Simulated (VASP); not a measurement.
Set up this calculation in VASP 6.6.1, as the native input.

```
Task                   : single point
Functional             : PBE
Potentials or basis    : VASP PAW PBE potentials, release 64 (H, Rh_pv)
Cutoff                 : 500 eV
k mesh                 : 16 × 16 × 16
Occupations            : gaussian, width 0.1 eV
Spin                   : no spin polarisation
Dipole correction      : no
Further INCAR settings : ALGO = Normal; EDIFF = 1e-06; NBANDS = 17
```

The structure of H3Rh lies in POSCAR:

```
H3Rh
1.0
    2.8359335008      0.0000000000      0.0000000000
    0.0000000000      2.8359335008      0.0000000000
    0.0000000000      0.0000000000      2.8359335008
H Rh
3 1
Direct
    0.5000000000      0.5000000000      0.0000000000
    0.5000000000      0.0000000000      0.5000000000
    0.0000000000      0.5000000000      0.5000000000
    0.0000000000      0.0000000000      0.0000000000
```

The cell was generated, and may not be a known phase.

These files were run (other wordings do the same):

INCAR

```
PREC = Accurate
ENCUT = 500
EDIFF = 1E-6
ISMEAR = 0
SIGMA = 0.1
LREAL = F
LASPH = T
NELM = 120
ALGO = Normal
ISIF = 2
LWAVE = F
LCHARG = F
GGA = PE
NBANDS = 17
GGA_COMPAT = F
```

KPOINTS

```
Automatic mesh
0
Gamma
  16 16 16
```

Potentials or basis: VASP PAW PBE potentials, release 64 (H, Rh_pv).

Command:

```sh
$ cat potpaw_PBE.64/H/POTCAR potpaw_PBE.64/Rh_pv/POTCAR > POTCAR
$ mpirun -np 1 vasp_std > vasp.out
```

Results of the run:

```json
{
  "Pressure": "-0.2 GPa",
  "Band gap on the k mesh": "zero (bands 9 and 10 overlap by 4.76 eV)"
}
```

It took 62 s on 1 thread of Intel Xeon 8259CL, on a shared host, peak memory 0.18 GiB.
